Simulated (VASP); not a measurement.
Set up this calculation in VASP 6.6.1, as the native input.

* Task: single point
* Functional: PBEsol
* Potentials or basis: VASP PAW PBE potentials, release 64 (Ga_d, Sb)
* Cutoff: 500 eV
* k mesh: 10 × 10 × 10
* Occupations: gaussian, width 0.01 eV
* Spin: no spin polarisation
* Dipole correction: no
* Further INCAR settings: ALGO = Normal; EDIFF = 1e-06; NBANDS = 16

The structure of GaSb lies in POSCAR:

```
GaSb
1.0
    0.0000000000      3.0373364174      3.0720363810
    3.0373364174      0.0000000000      3.0720363810
    3.0373364174      3.0373364174      0.0000000000
Ga Sb
1 1
Direct
    0.0000000000      0.0000000000      0.0000000000
    0.2500000000      0.2500000000      0.2500000000
```

These files were run (other wordings do the same):

INCAR

```
SYSTEM = GaSb
  PREC = Accurate
  ENCUT = 500
  EDIFF = 1E-6
  ISMEAR = 0
  SIGMA = 0.01
  LREAL = .False.
  LASPH = .True.
  NELM = 120
  ALGO = Normal
  ISIF = 2
  LWAVE = .False.
  LCHARG = .False.
  GGA = PS
  NBANDS = 16
  GGA_COMPAT = .False.
```

KPOINTS

```
Automatic mesh
0
Gamma
  10 10 10
  0 0 0
```

Potentials or basis: VASP PAW PBE potentials, release 64 (Ga_d, Sb).

Run with:

```sh
$ cat potpaw_PBE.64/Ga_d/POTCAR potpaw_PBE.64/Sb/POTCAR > POTCAR
$ mpirun -np 1 vasp_std > vasp.out
```

It gave:

```json
{
  "Pressure": "0.4 GPa",
  "Band gap on the k mesh": "0.04 eV"
}
```

Caveat: semilocal functionals underestimate gaps, and a narrow one can read as zero; the PAW data sets were made with another functional, which shifts forces and pressure a little; spin-orbit coupling is left out, which moves the levels of the heavy elements.

Wall time 51 s on 1 thread of Intel(R) Xeon(R) Processor (Emerald Rapids), on a shared host, peak memory 0.24 GiB.
